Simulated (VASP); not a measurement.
# ZrS2 in VASP: single point with PBE+D3(BJ)

Aim: the single point of ZrS2 with PBE+D3(BJ).

Everything below comes from runs of VASP 6.6.1. Logs are shortened: lines on timing, memory, paths and dates and some standing lists are left out, and cuts for length are marked.

### 1 The cell of the first run

The cell holds a slab with vacuum, 9 atoms: a = 6.183 Å, b = 6.183 Å, c = 21.100 Å, α = 90.00°, β = 90.00°, γ = 120.00°.

### 2 Single point, PBE+D3(BJ)

File INCAR:

```
SYSTEM = ZrS2
PREC = Accurate
ENCUT = 400
EDIFF = 1E-6
ISMEAR = 0
SIGMA = 0.04
LREAL = .False.
LASPH = .True.
NELM = 120
ALGO = Normal
ISIF = 2
LWAVE = .False.
LCHARG = .False.
LDIPOL = .True.
IDIPOL = 3
DIPOL = 0.5 0.5 0.423
GGA = PE
IVDW = 12
NBANDS = 46
GGA_COMPAT = .False.
NELMDL = -8
```

File KPOINTS:

```
Automatic mesh
0
Gamma
  6 6 1
  0 0 0
```

File POSCAR:

```
ZrS2
1.0
    0.0000000281      6.1825490789      0.0000000000
   -5.3542445765     -3.0912745151      0.0000000000
    0.0000000000      0.0000000000     21.1000000000
S Zr
6 3
Direct
    0.6666670000      0.6666670000      0.3523960546
    0.3338007162      1.0011194966      0.3523944661
    0.9993862332      0.3338313826      0.3523987998
    0.3325751229      0.3340677626      0.4941776812
    1.0008701308      0.6679433268      0.4941831802
    0.6664222414      0.9996233052      0.4941788321
    0.3332948879      0.6672142624      0.4229094549
   -0.0000496416      0.0005316699      0.4231918703
    0.6666181957      0.3338651865      0.4233274219
```

Potentials or basis: VASP PAW PBE potentials, release 64 (S, Zr_sv).

The run is started by

```
$ cat potpaw_PBE.64/S/POTCAR potpaw_PBE.64/Zr_sv/POTCAR > POTCAR
$ mpirun -np 1 vasp_std > vasp.out
```

OUTCAR:

```text
SYSTEM = ZrS2
   PREC = Accurate
   ENCUT = 400
   EDIFF = 1E-6
   ISMEAR = 0
   LREAL = .False.
   LASPH = .True.
   NELM = 120
   ISIF = 2
   GGA = PE
   IVDW = 12
   NELMDL = -8
 IVDW          = 12

 ion  position               nearest neighbor table
   1  0.667  0.667  0.352-   7 2.54   9 2.54   8 2.55
   2  0.334  0.001  0.352-   7 2.54   9 2.54   8 2.55
   3  0.999  0.334  0.352-   7 2.54   9 2.54   8 2.55
   4  0.333  0.334  0.494-   8 2.55   7 2.55   9 2.55
   5  0.001  0.668  0.494-   8 2.55   7 2.55   9 2.55
   6  0.666  1.000  0.494-   8 2.55   7 2.55   9 2.55
   7  0.333  0.667  0.423-   3 2.54   1 2.54   2 2.54   6 2.55   4 2.55   5 2.55   9 3.57   8 3.57
                             8 3.57   9 3.57   9 3.57   8 3.57
   8  1.000  0.001  0.423-   5 2.55   6 2.55   4 2.55   2 2.55   1 2.55   3 2.55   7 3.57   7 3.57
                             9 3.57   9 3.57   9 3.57   7 3.57
   9  0.667  0.334  0.423-   1 2.54   3 2.54   2 2.54   4 2.55   6 2.55   5 2.55   7 3.57   8 3.57
                             8 3.57   8 3.57   7 3.57   7 3.57

  LATTYP: Found a hexagonal cell.
 ALAT       =     6.1825490789
 C/A-ratio  =     3.4128317836

  Lattice vectors:

 A1 = (   0.0000000281,   6.1825490789,   0.0000000000)
 A2 = (  -5.3542445765,  -3.0912745151,   0.0000000000)
 A3 = (   0.0000000000,   0.0000000000,  21.1000000000)

Analysis of symmetry for initial positions (statically):
=====================================================================
 Subroutine PRICEL returns:
 Original cell was already a primitive cell.

 Routine SETGRP: Setting up the symmetry group for a
 hexagonal supercell.

 Subroutine GETGRP returns: Found  1 space group operations
 (whereof  1 operations were pure point group operations)
 out of a pool of 24 trial point group operations.

The static configuration has the point symmetry C_1 .

Analysis of symmetry for dynamics (positions and initial velocities):
=====================================================================
 Subroutine PRICEL returns:
 Original cell was already a primitive cell.

 Routine SETGRP: Setting up the symmetry group for a
 hexagonal supercell.

 Subroutine GETGRP returns: Found  1 space group operations
 (whereof  1 operations were pure point group operations)
 out of a pool of 24 trial point group operations.

The dynamic configuration has the point symmetry C_1 .

 Subroutine INISYM returns: Found  1 space group operations
 (whereof  1 operations are pure point group operations),
 and found     1 'primitive' translations

----------------------------------------------------------------------------------------

                                     Primitive cell

  volume of cell :     698.4708

  direct lattice vectors                    reciprocal lattice vectors
     0.000000028  6.182549079  0.000000000    -0.093383855  0.161745583  0.000000000
    -5.354244577 -3.091274515  0.000000000    -0.186767711  0.000000001  0.000000000
     0.000000000  0.000000000 21.100000000     0.000000000  0.000000000  0.047393365

  length of vectors
     6.182549079  6.182549079 21.100000000     0.186767711  0.186767711  0.047393365

  position of ions in fractional coordinates (direct lattice)
     0.666667000  0.666667000  0.352396055
     0.333800716  0.001119497  0.352394466
     0.999386233  0.333831383  0.352398800
     0.332575123  0.334067763  0.494177681
     0.000870131  0.667943327  0.494183180
     0.666422241  0.999623305  0.494178832
     0.333294888  0.667214262  0.422909455
     0.999950358  0.000531670  0.423191870
     0.666618196  0.333865186  0.423327422

  ion indices of the primitive-cell ions
   primitive index   ion index
                 1           1
                 2           2
                 3           3
                 4           4
                 5           5
                 6           6
                 7           7
                 8           8
                 9           9

----------------------------------------------------------------------------------------

 KPOINTS: Automatic mesh

Automatic generation of k-mesh.
 Grid dimensions read from file:
 generate k-points for:    6    6    1

 Generating k-lattice:

  Cartesian coordinates                     Fractional coordinates (reciprocal lattice)
    -0.015563976  0.026957597  0.000000000     0.166666667  0.000000000  0.000000000
    -0.031127952  0.000000000  0.000000000     0.000000000  0.166666667  0.000000000
     0.000000000  0.000000000  0.047393365     0.000000000  0.000000000  1.000000000

  Length of vectors
     0.031127952  0.031127952  0.047393365

  Shift w.r.t. Gamma in fractional coordinates (k-lattice)
     0.000000000  0.000000000  0.000000000

 Subroutine IBZKPT returns following result:
 ===========================================

 Found     20 irreducible k-points:

 Following reciprocal coordinates:
            Coordinates               Weight
  0.000000  0.000000  0.000000      1.000000
  0.166667  0.000000  0.000000      2.000000
  0.000000  0.166667  0.000000      2.000000
 -0.166667  0.166667  0.000000      2.000000
  0.333333  0.000000  0.000000      2.000000
  0.000000  0.333333  0.000000      2.000000
[... 12 lines left out ...]
  0.500000 -0.166667  0.000000      2.000000
  0.333333  0.333333  0.000000      2.000000
   k-points           NKPTS =     20   k-points in BZ     NKDIM =     20   number of bands    NBANDS=     46
   number of dos      NEDOS =    301   number of ions     NIONS =      9
   total plane-waves  NPLWV = 224000
   dimension x,y,z NGX =    40 NGY =   40 NGZ =  140
   dimension x,y,z NGXF=    80 NGYF=   80 NGZF=  280
   ions per type =               6   3
   NGX,Y,Z   is equivalent  to a cutoff of  10.76, 10.76, 11.03 a.u.
   NGXF,Y,Z  is equivalent  to a cutoff of  21.51, 21.51, 22.06 a.u.
 SYSTEM =  ZrS2
   PREC   = accura    normal or accurate (medium, high low for compatibility)
   ISTART =      0    job   : 0-new  1-cont  2-samecut
   ICHARG =      2    charge: 1-file 2-atom 10-const
   ISPIN  =      1    spin polarized calculation?
   LNONCOLLINEAR =      F non collinear calculations
   LSORBIT =      F    spin-orbit coupling
   LASPH  =      T    aspherical Exc in radial PAW
   ENCUT  =  400.0 eV  29.40 Ry    5.42 a.u.  10.08 10.08 34.41*2*pi/ulx,y,z
   NELM   =    120;   NELMIN=  2; NELMDL= -8     # of ELM steps
   EDIFF  = 0.1E-05   stopping-criterion for ELM
   LREAL  =      F    real-space projection
   EDIFFG = 0.1E-04   stopping-criterion for IOM
   NSW    =      0    number of steps for IOM
   IBRION =     -1    ionic relax: 0-MD 1-quasi-New 2-CG
   NFREE  =      0    steps in history (QN), initial steepest desc. (CG)
   ISIF   =      2    stress and relaxation
   ISYM   =      2    0-nonsym 1-usesym 2-fastsym
   POTIM  = 0.5000    time-step for ionic-motion
   TEBEG  =    0.0;   TEEND  =   0.0 temperature during run
   PSTRESS=    0.0 pullay stress
   NELECT =      72.0000    total number of electrons
   NUPDOWN=      -1.0000    fix difference up-down
   EMIN   =  10.00;   EMAX   =-10.00  energy-range for DOS
   EFERMI =   0.00;   METHOD = LEGACY
   ISMEAR =     0;   SIGMA  =   0.04  broadening in eV -4-tet -1-fermi 0-gaus
   EFERMI_NEDOS =   21; number of points for ismear=-14 and -15
   IALGO  =     38    algorithm
   IMIX   =      4    mixing-type and parameters
     AMIX     =   0.40;   BMIX     =  1.00
     AMIX_MAG =   1.60;   BMIX_MAG =  1.00
  volume/ion in A,a.u.               =      77.61       523.72
  Fermi-wavevector in a.u.,A,eV,Ry     =   0.767602  1.450558  8.016733  0.589213
  Thomas-Fermi vector in A             =   1.868194
   LORBIT       =      0    0 simple, 1 ext, 2 COOP (PROOUT), +10 PAW based schemes
   GGA     = PE    functional components
   LHFCALC =     F    Hartree Fock is set to
   AEXX    =    0.0000 exact exchange contribution
   IVDW    =    12    specifies the selected vdW correction
   LEPSILON=     F    determine dielectric tensor
   LRPA    =     F    only Hartree local field effects (RPA)
 non-spin polarized calculation
 Gauss-broadening in eV      SIGMA  =   0.04
  energy-cutoff  :      400.00
  volume of cell :      698.47
 maximum number of plane-waves:     12720
   NGX = 21   NGY = 21   NGZ = 69

 dipolmoment           0.000000      0.000000     -0.000000 electrons x Angstroem

 number of electron      71.9999994 magnetization

 dipolmoment           0.000000      0.000000      0.003609 electrons x Angstroem

 Free energy of the ion-electron system (eV)
  ---------------------------------------------------
  ext. energy  EPLUGINS =         0.00000000
  ---------------------------------------------------
  free energy    TOTEN  =       -64.09235495 eV

  energy without entropy =      -64.09235495  energy(sigma->0) =      -64.09235495

 E-fermi :  -2.7902     XC(G=0):  -3.2069

 val. band max:       -3.0565476487   @ k =   0.0000   0.0000   0.0000
 cond. band min:      -2.2354566629   @ k =   0.5000   0.0000   0.0000
 fundamental gap:      0.8210909858
 Fermi energy:        -2.7901732861

 k-point     1 :       0.0000    0.0000    0.0000
  band No.  band energies     occupation
      1     -51.8974      2.00000
      2     -51.8682      2.00000
      3     -51.8645      2.00000
      4     -30.0357      2.00000
      5     -30.0357      2.00000
      6     -30.0327      2.00000
[... 38 lines left out ...]
     45       0.0388      0.00000
     46       2.0678      0.00000

 k-point     2 :       0.1667    0.0000    0.0000
  band No.  band energies     occupation
      1     -51.8950      2.00000
      2     -51.8694      2.00000
      3     -51.8657      2.00000
      4     -30.0885      2.00000
      5     -30.0735      2.00000
      6     -29.9813      2.00000
[... 874 lines left out ...]
 k-point    20 :       0.3333    0.3333    0.0000
  band No.  band energies     occupation
      1     -51.8801      2.00000
      2     -51.8763      2.00000
      3     -51.8737      2.00000
      4     -30.0588      2.00000
      5     -30.0578      2.00000
      6     -30.0564      2.00000
[... 38 lines left out ...]
     45       0.4183      0.00000
     46       2.2177      0.00000

------------------------ aborting loop because EDIFF is reached ----------------------------------------

 vacuum level on the upper side and lower side of the slab       (xc-potential included)        -0.107        -0.128

 Edisp (eV)   -2.30247

 E8    (eV) :    -1.0442

  FORCE on cell =-STRESS in cart. coord.  units (eV):
  Direction    XX          YY          ZZ          XY          YZ          ZX
  --------------------------------------------------------------------------------------
  -------------------------------------------------------------------------------------
  Total       4.37060     4.37087    -0.15189     0.00032    -0.00035     0.00092
  in kB      10.02544    10.02605    -0.34841     0.00074    -0.00079     0.00212
  external pressure =        6.57 kB  Pullay stress =        0.00 kB

 VOLUME and BASIS-vectors are now :
 -----------------------------------------------------------------------------
  energy-cutoff  :      400.00
  volume of cell :      698.47
      direct lattice vectors                 reciprocal lattice vectors
     0.000000028  6.182549079  0.000000000    -0.093383855  0.161745583  0.000000000
    -5.354244577 -3.091274515  0.000000000    -0.186767711  0.000000001  0.000000000
     0.000000000  0.000000000 21.100000000     0.000000000  0.000000000  0.047393365

 POSITION                                       TOTAL-FORCE (eV/Angst)
 -----------------------------------------------------------------------------------
     -3.56950      2.06085      7.43556        -0.013057      0.002037     -0.026747
     -0.00599      2.06028      7.43552         0.004496     -0.011404     -0.026529
     -1.78741      5.14679      7.43561         0.008385      0.009589     -0.027030
     -1.78868      1.02347     10.42715         0.000808      0.028590     -0.027162
     -3.57633     -2.05942     10.42727         0.025339     -0.014958     -0.028107
     -5.35223      1.03008     10.42717        -0.025712     -0.013651     -0.027110
     -3.57243     -0.00193      8.92339         0.000615     -0.000448      0.051199
     -0.00285      6.18060      8.92935        -0.000330      0.000057      0.035128
     -1.78760      3.08933      8.93221        -0.000545      0.000187      0.076358
 -----------------------------------------------------------------------------------
    total drift:                                0.000020      0.000007      0.000049

  FREE ENERGIE OF THE ION-ELECTRON SYSTEM (eV)
  ---------------------------------------------------
  free  energy   TOTEN  =       -66.3948207024 eV

  energy  without entropy=      -66.3948207024  energy(sigma->0) =      -66.39482070

 vacuum level on the upper side and lower side of the slab         3.091         3.069
```

Run time: 9 min. Hardware: 1 thread of Intel Xeon 6975P-C (Granite Rapids), shared host; peak memory 0.66 GiB.

What came out:

```
Free energy                : -66.3948 eV
Largest force              : 0.076 eV/Å
Band gap on the k mesh     : 0.82 eV
Dispersion energy per atom : -0.256 eV
```

Forces on the atoms (eV/Å):
```
S   -0.013  0.002 -0.027
S    0.004 -0.011 -0.027
S    0.008  0.010 -0.027
S    0.001  0.029 -0.027
S    0.025 -0.015 -0.028
S   -0.026 -0.014 -0.027
Zr   0.001  0.000  0.051
Zr   0.000  0.000  0.035
Zr  -0.001  0.000  0.076
```
